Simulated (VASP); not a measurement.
Runs of VASP 6.6.1 on Ni3Ge. The typed cell holds 4 atoms: a = 3.492 Å, b = 3.519 Å, c = 3.520 Å, α = 91.12°, β = 89.57°, γ = 88.92°. 

```tsv
k mesh	gap on the mesh (eV)	pressure (GPa)	largest force (eV/Å)
2 × 2 × 2	none	8.3	2.77
6 × 6 × 6	none	11.2	2.52
4 × 4 × 4	none	(a)	2.55
8 × 8 × 8	none	11.2	2.51
```

Alike in all rows: task single point; level r2SCAN; potentials or basis VASP PAW PBE potentials, release 64 (Ni, Ge_d); no spin polarisation; cell as given; cutoff (eV) 520; smearing gaussian 0.1 eV.

Task: Fill in the values left out.

Result: (a) 11.3.

Caveats: some runs use coarse meshes; the PAW data sets were made with another functional, which shifts forces and pressure a little; the cell stands under pressure (at least some runs).

A k mesh can miss the band edges, and the runs leave out spin-orbit coupling on Ge.

A gap of «none» marks levels without a gap at the run's occupations.

Run times: 4 timed runs behind this (r2SCAN single point; inputs of 4 atoms) needed 70 s to 24 min of wall time each, on one MPI rank of Intel Xeon Platinum 8259CL (Skylake/Cascade Lake). Launch command: `mpirun -np 1 vasp_std > vasp.out`. The hosts were shared, so the times are rough.
